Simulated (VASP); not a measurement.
# Bi2Te3 (R-3m) in VASP: single point with PBE

Aim: the single point of Bi2Te3 with PBE.

Everything below comes from runs of VASP 6.6.1. Logs are shortened: lines on timing, memory, paths and dates and some standing lists are left out, and cuts for length are marked.

**Experimental background.**

From “Vacancy and Antisite-Induced Ferromagnetism in Liquid-Phase Exfoliated Bi2Te3”, 2024, arxiv:2412.10539, for a bulk crystal of Bi2Te3: band gap 0.17 eV.

The results are compared with them further down.

## Step 1: The cell of the first run

The structure is trigonal, space group R-3m (No. 166). The conventional cell has a = 4.446 Å, b = 4.446 Å, c = 31.986 Å, α = 90.00°, β = 90.00°, γ = 120.00°. Bi (site symmetry 3m) has 6 Te at 3.09 to 3.29 Å within 4.1 Å. Within 4.6 Å of Te (site symmetry -3m) lie 6 Bi at 3.29 Å and 12 Te at 4.45 to 4.57 Å. Te (site symmetry 3m) has 3 Bi at 3.09 Å and 3 Te at 4.03 Å within 4.1 Å.

## Step 2: Single point, PBE

Input file INCAR:

```
SYSTEM = Bi2Te3
PREC = Accurate
ENCUT = 500
EDIFF = 1E-6
ISMEAR = 0
SIGMA = 0.01
LREAL = .FALSE.
LASPH = .TRUE.
NELM = 120
ALGO = Normal
ISIF = 2
LWAVE = .FALSE.
LCHARG = .FALSE.
GGA = PE
NBANDS = 32
GGA_COMPAT = .FALSE.
```

Input file KPOINTS:

```
Automatic mesh
0
G
  6 6 6
  0 0 0
```

Input file POSCAR:

```
Bi2Te3
1.0
   10.9664373228      0.0742034228      0.0441505241
   10.0357429789      4.4217775345      0.0441505241
   10.0357429789      2.1483726298      3.8650434509
Bi Te
2 3
Direct
    0.3974791820      0.3974791820      0.3974791820
    0.6025208180      0.6025208180      0.6025208180
    0.0000000000      0.0000000000      0.0000000000
    0.2153062506      0.2153062506      0.2153062506
    0.7846937494      0.7846937494      0.7846937494
```

Potentials or basis: VASP PAW PBE potentials, release 64 (Bi_d, Te).

Launch:

```
cat potpaw_PBE.64/Bi_d/POTCAR potpaw_PBE.64/Te/POTCAR > POTCAR
mpirun -np 1 vasp_std > vasp.out
```

OUTCAR:

```text
SYSTEM = Bi2Te3
   PREC = Accurate
   ENCUT = 500
   EDIFF = 1E-6
   ISMEAR = 0
   LREAL = .FALSE.
   LASPH = .TRUE.
   NELM = 120
   ISIF = 2
   GGA = PE

 ion  position               nearest neighbor table
   1  0.397  0.397  0.397-   5 3.09   5 3.09   5 3.09   3 3.29   3 3.29   3 3.29
   2  0.603  0.603  0.603-   4 3.09   4 3.09   4 3.09   3 3.29   3 3.29   3 3.29
   3  0.000  0.000  0.000-   2 3.29   1 3.29   1 3.29   2 3.29   2 3.29   1 3.29
   4  0.215  0.215  0.215-   2 3.09   2 3.09   2 3.09
   5  0.785  0.785  0.785-   1 3.09   1 3.09   1 3.09

  LATTYP: Found a trigonal (rhomboedric) cell.
 ALAT       =    10.9667772373
 COS(alpha) =     0.9178200746

  Lattice vectors:

 A1 = (  10.9664373228,   0.0742034228,   0.0441505241)
 A2 = (  10.0357429789,   4.4217775345,   0.0441505241)
 A3 = (  10.0357429789,   2.1483726298,   3.8650434509)

Analysis of symmetry for initial positions (statically):
=====================================================================
 Subroutine PRICEL returns:
 Original cell was already a primitive cell.

 Routine SETGRP: Setting up the symmetry group for a
 trigonal (rhombohedral) supercell.

 Subroutine GETGRP returns: Found 12 space group operations
 (whereof 12 operations were pure point group operations)
 out of a pool of 12 trial point group operations.

The static configuration has the point symmetry D_3d.

Analysis of symmetry for dynamics (positions and initial velocities):
=====================================================================
 Subroutine PRICEL returns:
 Original cell was already a primitive cell.

 Routine SETGRP: Setting up the symmetry group for a
 trigonal (rhombohedral) supercell.

 Subroutine GETGRP returns: Found 12 space group operations
 (whereof 12 operations were pure point group operations)
 out of a pool of 12 trial point group operations.

The dynamic configuration has the point symmetry D_3d.

 Subroutine INISYM returns: Found 12 space group operations
 (whereof 12 operations are pure point group operations),
 and found     1 'primitive' translations

----------------------------------------------------------------------------------------

                                     Primitive cell

  volume of cell :     182.5275

  direct lattice vectors                    reciprocal lattice vectors
    10.966437323  0.074203423  0.044150524     0.093112041 -0.210080640 -0.124996530
    10.035742979  4.421777535  0.044150524    -0.001051609  0.229788210 -0.124996530
    10.035742979  2.148372630  3.865043451    -0.001051609 -0.000225120  0.261584983

  length of vectors
    10.966777237 10.966777237 10.966777237     0.261587193  0.261587193  0.261587193

  position of ions in fractional coordinates (direct lattice)
     0.397479182  0.397479182  0.397479182
     0.602520818  0.602520818  0.602520818
     0.000000000  0.000000000  0.000000000
     0.215306251  0.215306251  0.215306251
     0.784693749  0.784693749  0.784693749

  ion indices of the primitive-cell ions
   primitive index   ion index
                 1           1
                 2           2
                 3           3
                 4           4
                 5           5

----------------------------------------------------------------------------------------

 KPOINTS: Automatic mesh

Automatic generation of k-mesh.
 Grid dimensions read from file:
 generate k-points for:    6    6    6

 Generating k-lattice:

  Cartesian coordinates                     Fractional coordinates (reciprocal lattice)
     0.015518674 -0.035013440 -0.020832755     0.166666667  0.000000000  0.000000000
    -0.000175268  0.038298035 -0.020832755     0.000000000  0.166666667  0.000000000
    -0.000175268 -0.000037520  0.043597497     0.000000000  0.000000000  0.166666667

  Length of vectors
     0.043597866  0.043597866  0.043597866

  Shift w.r.t. Gamma in fractional coordinates (k-lattice)
     0.000000000  0.000000000  0.000000000

 Subroutine IBZKPT returns following result:
 ===========================================

 Found     32 irreducible k-points:

 Following reciprocal coordinates:
            Coordinates               Weight
  0.000000  0.000000  0.000000      1.000000
  0.166667 -0.000000 -0.000000      6.000000
  0.333333 -0.000000 -0.000000      6.000000
  0.500000 -0.000000 -0.000000      3.000000
  0.166667  0.166667  0.000000      6.000000
  0.333333  0.166667 -0.000000     12.000000
[... 16 lines left out ...]
  0.500000  0.500000  0.166667      6.000000
 -0.333333  0.500000  0.166667     12.000000
 [... further k-points ...]
   k-points           NKPTS =     32   k-points in BZ     NKDIM =     32   number of bands    NBANDS=     32
   number of dos      NEDOS =    301   number of ions     NIONS =      5
   total plane-waves  NPLWV = 512000
   dimension x,y,z NGX =    80 NGY =   80 NGZ =   80
   dimension x,y,z NGXF=   160 NGYF=  160 NGZF=  160
   ions per type =               2   3
   NGX,Y,Z   is equivalent  to a cutoff of  12.13, 12.13, 12.13 a.u.
   NGXF,Y,Z  is equivalent  to a cutoff of  24.25, 24.25, 24.25 a.u.
 SYSTEM =  Bi2Te3
   PREC   = accura    normal or accurate (medium, high low for compatibility)
   ISTART =      0    job   : 0-new  1-cont  2-samecut
   ICHARG =      2    charge: 1-file 2-atom 10-const
   ISPIN  =      1    spin polarized calculation?
   LNONCOLLINEAR =      F non collinear calculations
   LSORBIT =      F    spin-orbit coupling
   LASPH  =      T    aspherical Exc in radial PAW
   ENCUT  =  500.0 eV  36.75 Ry    6.06 a.u.  19.99 19.99 19.99*2*pi/ulx,y,z
   NELM   =    120;   NELMIN=  2; NELMDL= -5     # of ELM steps
   EDIFF  = 0.1E-05   stopping-criterion for ELM
   LREAL  =      F    real-space projection
   EDIFFG = 0.1E-04   stopping-criterion for IOM
   NSW    =      0    number of steps for IOM
   IBRION =     -1    ionic relax: 0-MD 1-quasi-New 2-CG
   NFREE  =      0    steps in history (QN), initial steepest desc. (CG)
   ISIF   =      2    stress and relaxation
   ISYM   =      2    0-nonsym 1-usesym 2-fastsym
   POTIM  = 0.5000    time-step for ionic-motion
   TEBEG  =    0.0;   TEEND  =   0.0 temperature during run
   PSTRESS=    0.0 pullay stress
   NELECT =      48.0000    total number of electrons
   NUPDOWN=      -1.0000    fix difference up-down
   EMIN   =  10.00;   EMAX   =-10.00  energy-range for DOS
   EFERMI =   0.00;   METHOD = LEGACY
   ISMEAR =     0;   SIGMA  =   0.01  broadening in eV -4-tet -1-fermi 0-gaus
   EFERMI_NEDOS =   21; number of points for ismear=-14 and -15
   IALGO  =     38    algorithm
   IMIX   =      4    mixing-type and parameters
     AMIX     =   0.40;   BMIX     =  1.00
     AMIX_MAG =   1.60;   BMIX_MAG =  1.00
  volume/ion in A,a.u.               =      36.51       246.35
  Fermi-wavevector in a.u.,A,eV,Ry     =   1.048848  1.982035 14.967519  1.100082
  Thomas-Fermi vector in A             =   2.183786
   LORBIT       =      0    0 simple, 1 ext, 2 COOP (PROOUT), +10 PAW based schemes
   GGA     = PE    functional components
   LHFCALC =     F    Hartree Fock is set to
   AEXX    =    0.0000 exact exchange contribution
   IVDW    =     0    specifies the selected vdW correction
   LEPSILON=     F    determine dielectric tensor
   LRPA    =     F    only Hartree local field effects (RPA)
 non-spin polarized calculation
 Gauss-broadening in eV      SIGMA  =   0.01
  energy-cutoff  :      500.00
  volume of cell :      182.53
 maximum number of plane-waves:      4654
   NGX = 39   NGY = 39   NGZ = 39

 number of electron      48.0000003 magnetization

 Free energy of the ion-electron system (eV)
  ---------------------------------------------------
  ext. energy  EPLUGINS =         0.00000000
  ---------------------------------------------------
  free energy    TOTEN  =       -18.39960790 eV

  energy without entropy =      -18.39960790  energy(sigma->0) =      -18.39960790

 E-fermi :   5.1772     XC(G=0):  -8.9493

 val. band max:        5.0914163606   @ k =   0.0000   0.0000   0.0000
 cond. band min:       5.5981098969   @ k =   0.0000   0.0000   0.0000
 fundamental gap:      0.5066935362
 Fermi energy:         5.1772356062

 k-point     1 :       0.0000    0.0000    0.0000
  band No.  band energies     occupation
      1     -17.8561      2.00000
      2     -17.8561      2.00000
      3     -17.8550      2.00000
      4     -17.8550      2.00000
      5     -17.8508      2.00000
      6     -17.8496      2.00000
[... 24 lines left out ...]
     31      10.2914      0.00000
     32      11.1535      0.00000

 k-point     2 :       0.1667   -0.0000   -0.0000
  band No.  band energies     occupation
      1     -17.8578      2.00000
      2     -17.8565      2.00000
      3     -17.8538      2.00000
      4     -17.8527      2.00000
      5     -17.8494      2.00000
      6     -17.8484      2.00000
[... 24 lines left out ...]
     31       9.7654      0.00000
     32      10.5471      0.00000

 k-point     3 :       0.3333   -0.0000   -0.0000
  band No.  band energies     occupation
      1     -17.8620      2.00000
      2     -17.8602      2.00000
      3     -17.8514      2.00000
      4     -17.8511      2.00000
      5     -17.8497      2.00000
      6     -17.8491      2.00000
[... 24 lines left out ...]
     31       9.2746      0.00000
     32      10.7531      0.00000

 k-point     4 :       0.5000   -0.0000   -0.0000
  band No.  band energies     occupation
      1     -17.8643      2.00000
      2     -17.8622      2.00000
      3     -17.8521      2.00000
      4     -17.8514      2.00000
      5     -17.8501      2.00000
      6     -17.8491      2.00000
[... 654 lines left out ...]
     31       9.3992      0.00000
     32      11.1568      0.00000

 k-point    23 :       0.5000    0.5000    0.1667
  band No.  band energies     occupation
      1     -17.8620      2.00000
      2     -17.8602      2.00000
      3     -17.8514      2.00000
      4     -17.8511      2.00000
      5     -17.8497      2.00000
      6     -17.8491      2.00000
[... 24 lines left out ...]
     31       9.1801      0.00000
     32      10.5365      0.00000

 k-point    24 :      -0.3333    0.5000    0.1667
  band No.  band energies     occupation
      1     -17.8615      2.00000
      2     -17.8599      2.00000
      3     -17.8531      2.00000
      4     -17.8508      2.00000
      5     -17.8501      2.00000
      6     -17.8485      2.00000
[... 24 lines left out ...]
     31       9.7068      0.00000
     32      10.7192      0.00000

 [... further k-points ...]

------------------------ aborting loop because EDIFF is reached ----------------------------------------

  FORCE on cell =-STRESS in cart. coord.  units (eV):
  Direction    XX          YY          ZZ          XY          YZ          ZX
  --------------------------------------------------------------------------------------
  -------------------------------------------------------------------------------------
  Total       -0.0035684     -0.0124145     -0.0126890      0.0019847      0.0002528      0.0011809
  in kB       -0.0313223     -0.1089716     -0.1113806      0.0174209      0.0022189      0.0103653
  external PRESSURE =      -0.0838915 kB  Pullay stress =       0.0000000 kB

 VOLUME and BASIS-vectors are now :
 -----------------------------------------------------------------------------
  energy-cutoff  :      500.00
  volume of cell :      182.53
      direct lattice vectors                 reciprocal lattice vectors
    10.966437323  0.074203423  0.044150524     0.093112041 -0.210080640 -0.124996530
    10.035742979  4.421777535  0.044150524    -0.001051609  0.229788210 -0.124996530
    10.035742979  2.148372630  3.865043451    -0.001051609 -0.000225120  0.261584983

 POSITION                                       TOTAL-FORCE (eV/Angst)
 -----------------------------------------------------------------------------------
     12.33693      2.64099      1.57137        -0.006746     -0.001444     -0.000859
     18.70099      4.00336      2.38197         0.006746      0.001444      0.000859
      0.00000      0.00000      0.00000        -0.000000      0.000000      0.000000
      6.68266      1.43057      0.85118        -0.008696     -0.001862     -0.001108
     24.35526      5.21378      3.10216         0.008696      0.001862      0.001108
 -----------------------------------------------------------------------------------
    total drift:                                0.000000      0.000000      0.000000

  FREE ENERGIE OF THE ION-ELECTRON SYSTEM (eV)
  ---------------------------------------------------
  free  energy   TOTEN  =       -18.3996079007 eV

  energy  without entropy=      -18.3996079007  energy(sigma->0) =      -18.39960790
```

Run time: 22 min. Hardware: 1 thread of Oxide Virtual Turin-like, shared host; peak memory 0.93 GiB.

What came out:

* Free energy: -18.3996 eV
* Pressure: 0.0 GPa
* Largest force: 0.009 eV/Å
* Band gap on the k mesh: 0.51 eV

Forces on the atoms (eV/Å):
```
Bi  -0.007 -0.001 -0.001
Bi   0.007  0.001  0.001
Te   0.000  0.000  0.000
Te  -0.009 -0.002 -0.001
Te   0.009  0.002  0.001
```

Levels at points of the mesh, in eV from the valence-band top:
```
           k point  band 20  band 21  band 22  band 23  band 24  band 25  band 26  band 27  band 28  band 29
(0.00, 0.00, 0.00)    -1.29    -1.29    -0.61    -0.61     0.00     0.51     1.08     1.08     2.05     2.25
(0.50, 0.00, 0.00)    -2.51    -2.38    -1.70    -0.70    -0.47     0.90     1.61     2.70     3.01     3.65
(0.50, 0.50, 0.00)    -2.14    -1.62    -1.46    -1.00    -0.85     1.39     1.53     2.16     2.84     3.14
(0.50, 0.50, 0.50)    -1.17    -1.17    -0.73    -0.73    -0.26     0.79     1.31     1.31     1.92     2.02
```

Caveat: spin-orbit coupling is left out, which moves the levels of the heavy elements.

## Step 3: How close it comes

Step 2. Measured gap of Bi2Te3: 0.17 eV (quoted in “Vacancy and Antisite-Induced Ferromagnetism in Liquid-Phase Exfoliated Bi2Te3”, 2024, arxiv:2412.10539). This calculation gives 0.51 eV (+0.34 eV). Spin-orbit coupling on Bi, Te is left out. The value is that of PBE on a finite k mesh, which can miss the band edges, without temperature or zero-point motion.
